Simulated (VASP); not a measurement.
# CsBr (Fm-3m) in VASP: single point with PBE

Aim: the single point of CsBr with PBE.

All numbers are computed with VASP 6.6.1; they aren't measurements. Logs are shortened: lines on timing, memory, paths and dates and some standing lists are left out, and cuts for length are marked.

## 1. The cell of the first run

It takes space group Fm-3m (No. 225, cubic). The conventional cell has a = 7.082 Å, b = 7.082 Å, c = 7.082 Å, α = 90.00°, β = 90.00°, γ = 90.00°. Within 4.7 Å of Cs (site symmetry m-3m) lie 6 Br at 3.54 Å. Br (site symmetry m-3m) has 6 Cs at 3.54 Å within 4.7 Å.

## 2. Single point, PBE

The input, INCAR:

```
SYSTEM = CsBr
ALGO = Normal
EDIFF = 1E-6
ENCUT = 500
GGA = PE
GGA_COMPAT = .FALSE.
ISIF = 2
ISMEAR = -1
LASPH = .TRUE.
LCHARG = .FALSE.
LREAL = .FALSE.
LWAVE = .FALSE.
NBANDS = 15
NELM = 120
PREC = Accurate
SIGMA = 0.1
```

The input, KPOINTS:

```
k-points
0
G
  6 6 6
  0 0 0
```

The input, POSCAR:

```
CsBr
1.0
    0.0000000000      3.5407950000      3.5407950000
    3.5407950000      0.0000000000      3.5407950000
    3.5407950000      3.5407950000      0.0000000000
Cs Br
1 1
Direct
    0.0000000000      0.0000000000      0.0000000000
    0.5000000000      0.5000000000      0.5000000000
```

Potentials or basis: VASP PAW PBE potentials, release 64 (Cs_sv, Br).

Launch:

```sh
cat potpaw_PBE.64/Cs_sv/POTCAR potpaw_PBE.64/Br/POTCAR > POTCAR
mpirun -np 1 vasp_std > vasp.out
```

OUTCAR:

```text
SYSTEM = CsBr
   EDIFF = 1E-6
   ENCUT = 500
   GGA = PE
   ISIF = 2
   ISMEAR = -1
   LASPH = .TRUE.
   LREAL = .FALSE.
   NELM = 120
   PREC = Accurate

 ion  position               nearest neighbor table
   1  0.000  0.000  0.000-
   2  0.500  0.500  0.500-

  LATTYP: Found a face centered cubic cell.
 ALAT       =     7.0815900000

  Lattice vectors:

 A1 = (   0.0000000000,   3.5407950000,   3.5407950000)
 A2 = (   3.5407950000,   0.0000000000,   3.5407950000)
 A3 = (   3.5407950000,   3.5407950000,   0.0000000000)

Analysis of symmetry for initial positions (statically):
=====================================================================
 Subroutine PRICEL returns:
 Original cell was already a primitive cell.

 Routine SETGRP: Setting up the symmetry group for a
 face centered cubic supercell.

 Subroutine GETGRP returns: Found 48 space group operations
 (whereof 48 operations were pure point group operations)
 out of a pool of 48 trial point group operations.

The static configuration has the point symmetry O_h .

Analysis of symmetry for dynamics (positions and initial velocities):
=====================================================================
 Subroutine PRICEL returns:
 Original cell was already a primitive cell.

 Routine SETGRP: Setting up the symmetry group for a
 face centered cubic supercell.

 Subroutine GETGRP returns: Found 48 space group operations
 (whereof 48 operations were pure point group operations)
 out of a pool of 48 trial point group operations.

The dynamic configuration has the point symmetry O_h .

 Subroutine INISYM returns: Found 48 space group operations
 (whereof 48 operations are pure point group operations),
 and found     1 'primitive' translations

----------------------------------------------------------------------------------------

                                     Primitive cell

  volume of cell :      88.7835

  direct lattice vectors                    reciprocal lattice vectors
     0.000000000  3.540795000  3.540795000    -0.141211225  0.141211225  0.141211225
     3.540795000  0.000000000  3.540795000     0.141211225 -0.141211225  0.141211225
     3.540795000  3.540795000  0.000000000     0.141211225  0.141211225 -0.141211225

  length of vectors
     5.007440311  5.007440311  5.007440311     0.244585017  0.244585017  0.244585017

  position of ions in fractional coordinates (direct lattice)
     0.000000000  0.000000000  0.000000000
     0.500000000  0.500000000  0.500000000

  ion indices of the primitive-cell ions
   primitive index   ion index
                 1           1
                 2           2

----------------------------------------------------------------------------------------

 KPOINTS: k-points

Automatic generation of k-mesh.
 Grid dimensions read from file:
 generate k-points for:    6    6    6

 Generating k-lattice:

  Cartesian coordinates                     Fractional coordinates (reciprocal lattice)
    -0.023535204  0.023535204  0.023535204     0.166666667  0.000000000  0.000000000
     0.023535204 -0.023535204  0.023535204     0.000000000  0.166666667  0.000000000
     0.023535204  0.023535204 -0.023535204     0.000000000  0.000000000  0.166666667

  Length of vectors
     0.040764169  0.040764169  0.040764169

  Shift w.r.t. Gamma in fractional coordinates (k-lattice)
     0.000000000  0.000000000  0.000000000

 Subroutine IBZKPT returns following result:
 ===========================================

 Found     16 irreducible k-points:

 Following reciprocal coordinates:
            Coordinates               Weight
  0.000000  0.000000  0.000000      1.000000
  0.166667  0.000000  0.000000      8.000000
  0.333333  0.000000  0.000000      8.000000
  0.500000  0.000000  0.000000      4.000000
  0.166667  0.166667  0.000000      6.000000
  0.333333  0.166667  0.000000     24.000000
[... 8 lines left out ...]
 -0.333333  0.333333  0.166667     24.000000
 -0.333333  0.500000  0.166667     12.000000
   k-points           NKPTS =     16   k-points in BZ     NKDIM =     16   number of bands    NBANDS=     15
   number of dos      NEDOS =    301   number of ions     NIONS =      2
   total plane-waves  NPLWV =  64000
   dimension x,y,z NGX =    40 NGY =   40 NGZ =   40
   dimension x,y,z NGXF=    80 NGYF=   80 NGZF=   80
   ions per type =               1   1
   NGX,Y,Z   is equivalent  to a cutoff of  13.28, 13.28, 13.28 a.u.
   NGXF,Y,Z  is equivalent  to a cutoff of  26.56, 26.56, 26.56 a.u.
 SYSTEM =  CsBr
   PREC   = accura    normal or accurate (medium, high low for compatibility)
   ISTART =      0    job   : 0-new  1-cont  2-samecut
   ICHARG =      2    charge: 1-file 2-atom 10-const
   ISPIN  =      1    spin polarized calculation?
   LNONCOLLINEAR =      F non collinear calculations
   LSORBIT =      F    spin-orbit coupling
   LASPH  =      T    aspherical Exc in radial PAW
   ENCUT  =  500.0 eV  36.75 Ry    6.06 a.u.   9.13  9.13  9.13*2*pi/ulx,y,z
   NELM   =    120;   NELMIN=  2; NELMDL= -5     # of ELM steps
   EDIFF  = 0.1E-05   stopping-criterion for ELM
   LREAL  =      F    real-space projection
   EDIFFG = 0.1E-04   stopping-criterion for IOM
   NSW    =      0    number of steps for IOM
   IBRION =     -1    ionic relax: 0-MD 1-quasi-New 2-CG
   NFREE  =      0    steps in history (QN), initial steepest desc. (CG)
   ISIF   =      2    stress and relaxation
   ISYM   =      2    0-nonsym 1-usesym 2-fastsym
   POTIM  = 0.5000    time-step for ionic-motion
   TEBEG  =    0.0;   TEEND  =   0.0 temperature during run
   PSTRESS=    0.0 pullay stress
   NELECT =      16.0000    total number of electrons
   NUPDOWN=      -1.0000    fix difference up-down
   EMIN   =  10.00;   EMAX   =-10.00  energy-range for DOS
   EFERMI =   0.00;   METHOD = LEGACY
   ISMEAR =    -1;   SIGMA  =   0.10  broadening in eV -4-tet -1-fermi 0-gaus
   EFERMI_NEDOS =   21; number of points for ismear=-14 and -15
   IALGO  =     38    algorithm
   IMIX   =      4    mixing-type and parameters
     AMIX     =   0.40;   BMIX     =  1.00
     AMIX_MAG =   1.60;   BMIX_MAG =  1.00
  volume/ion in A,a.u.               =      44.39       299.57
  Fermi-wavevector in a.u.,A,eV,Ry     =   0.924707  1.747442 11.634106  0.855083
  Thomas-Fermi vector in A             =   2.050482
   LORBIT       =      0    0 simple, 1 ext, 2 COOP (PROOUT), +10 PAW based schemes
   GGA     = PE    functional components
   LHFCALC =     F    Hartree Fock is set to
   AEXX    =    0.0000 exact exchange contribution
   IVDW    =     0    specifies the selected vdW correction
   LEPSILON=     F    determine dielectric tensor
   LRPA    =     F    only Hartree local field effects (RPA)
 non-spin polarized calculation
  energy-cutoff  :      500.00
  volume of cell :       88.78
 maximum number of plane-waves:      2285
 NGX is ok and might be reduce to    40
   NGX = 19   NGY = 19   NGZ = 19

 number of electron      15.9999999 magnetization

 Free energy of the ion-electron system (eV)
  ---------------------------------------------------
  ext. energy  EPLUGINS =         0.00000000
  ---------------------------------------------------
  free energy    TOTEN  =        -6.04072191 eV

  energy without entropy =       -6.04072191  energy(sigma->0) =       -6.04072191

 E-fermi :   1.2025     XC(G=0):  -7.3983

 val. band max:       -1.2083747072   @ k =   0.5000   0.5000   0.0000
 cond. band min:       3.3809379076   @ k =   0.0000   0.0000   0.0000
 fundamental gap:      4.5893126147
 Fermi energy:         1.2025011473

 k-point     1 :       0.0000    0.0000    0.0000
  band No.  band energies     occupation
      1     -20.3939      2.00000
      2     -13.3110      2.00000
      3      -7.1549      2.00000
      4      -7.1549      2.00000
      5      -7.1549      2.00000
      6      -1.2097      2.00000
      7      -1.2097      2.00000
      8      -1.2097      2.00000
      9       3.3809      0.00000
     10       5.2852      0.00000
     11       5.2852      0.00000
     12       5.2852      0.00000
     13       6.1232      0.00000
     14       6.1232      0.00000
     15       8.9790      0.00000

 k-point     2 :       0.1667    0.0000    0.0000
  band No.  band energies     occupation
      1     -20.3856      2.00000
      2     -13.3277      2.00000
      3      -7.1691      2.00000
      4      -7.1561      2.00000
      5      -7.1561      2.00000
      6      -1.4618      2.00000
      7      -1.3311      2.00000
      8      -1.3311      2.00000
      9       4.0141      0.00000
     10       5.2215      0.00000
     11       5.6010      0.00000
     12       5.6010      0.00000
     13       6.5817      0.00000
     14       6.5817      0.00000
     15       9.8859      0.00000

 k-point     3 :       0.3333    0.0000    0.0000
  band No.  band energies     occupation
      1     -20.3689      2.00000
      2     -13.3613      2.00000
      3      -7.1977      2.00000
      4      -7.1584      2.00000
      5      -7.1584      2.00000
      6      -1.8690      2.00000
      7      -1.5542      2.00000
      8      -1.5542      2.00000
      9       5.3494      0.00000
     10       5.4133      0.00000
     11       6.4691      0.00000
     12       6.4691      0.00000
     13       7.7330      0.00000
     14       7.7330      0.00000
     15      10.1353      0.00000
[... 199 lines left out ...]
 k-point    15 :      -0.3333    0.3333    0.1667
  band No.  band energies     occupation
      1     -20.3542      2.00000
      2     -13.3458      2.00000
      3      -7.3864      2.00000
      4      -7.3792      2.00000
      5      -7.1629      2.00000
      6      -1.7548      2.00000
      7      -1.4031      2.00000
      8      -1.3635      2.00000
      9       5.4035      0.00000
     10       5.4066      0.00000
     11       6.7704      0.00000
     12       7.5314      0.00000
     13       8.0940      0.00000
     14       8.8679      0.00000
     15       9.3825      0.00000

 k-point    16 :      -0.3333    0.5000    0.1667
  band No.  band energies     occupation
      1     -20.3523      2.00000
      2     -13.3294      2.00000
      3      -7.5082      2.00000
      4      -7.3840      2.00000
      5      -7.2008      2.00000
      6      -1.5900      2.00000
      7      -1.2710      2.00000
      8      -1.2469      2.00000
      9       4.4827      0.00000
     10       6.2270      0.00000
     11       6.3660      0.00000
     12       7.4816      0.00000
     13       8.1217      0.00000
     14       8.6049      0.00000
     15       9.6616      0.00000

------------------------ aborting loop because EDIFF is reached ----------------------------------------

  FORCE on cell =-STRESS in cart. coord.  units (eV):
  Direction    XX          YY          ZZ          XY          YZ          ZX
  --------------------------------------------------------------------------------------
  -------------------------------------------------------------------------------------
  Total        1.0432506      1.0432506      1.0432506      0.0000000      0.0000000      0.0000000
  in kB       18.8263833     18.8263833     18.8263833      0.0000000      0.0000000      0.0000000
  external PRESSURE =      18.8263833 kB  Pullay stress =       0.0000000 kB

 VOLUME and BASIS-vectors are now :
 -----------------------------------------------------------------------------
  energy-cutoff  :      500.00
  volume of cell :       88.78
      direct lattice vectors                 reciprocal lattice vectors
     0.000000000  3.540795000  3.540795000    -0.141211225  0.141211225  0.141211225
     3.540795000  0.000000000  3.540795000     0.141211225 -0.141211225  0.141211225
     3.540795000  3.540795000  0.000000000     0.141211225  0.141211225 -0.141211225

 POSITION                                       TOTAL-FORCE (eV/Angst)
 -----------------------------------------------------------------------------------
      0.00000      0.00000      0.00000         0.000000      0.000000      0.000000
      3.54080      3.54080      3.54080        -0.000000     -0.000000     -0.000000
 -----------------------------------------------------------------------------------
    total drift:                                0.000000     -0.000000      0.000000

  FREE ENERGIE OF THE ION-ELECTRON SYSTEM (eV)
  ---------------------------------------------------
  free  energy   TOTEN  =        -6.0407219106 eV

  energy  without entropy=       -6.0407219105  energy(sigma->0) =       -6.04072191
```

It took 40 s on 1 thread of Intel Xeon 8259CL, shared host; peak memory 0.24 GiB.

What came out:

* Free energy: -6.0407 eV
* Pressure: 1.9 GPa
* Band gap on the k mesh: 4.59 eV, indirect (the least direct gap lies 1.3 meV higher)

Caveat: spin-orbit coupling is left out, which moves the levels of the heavy elements. A k mesh can miss the band edges.
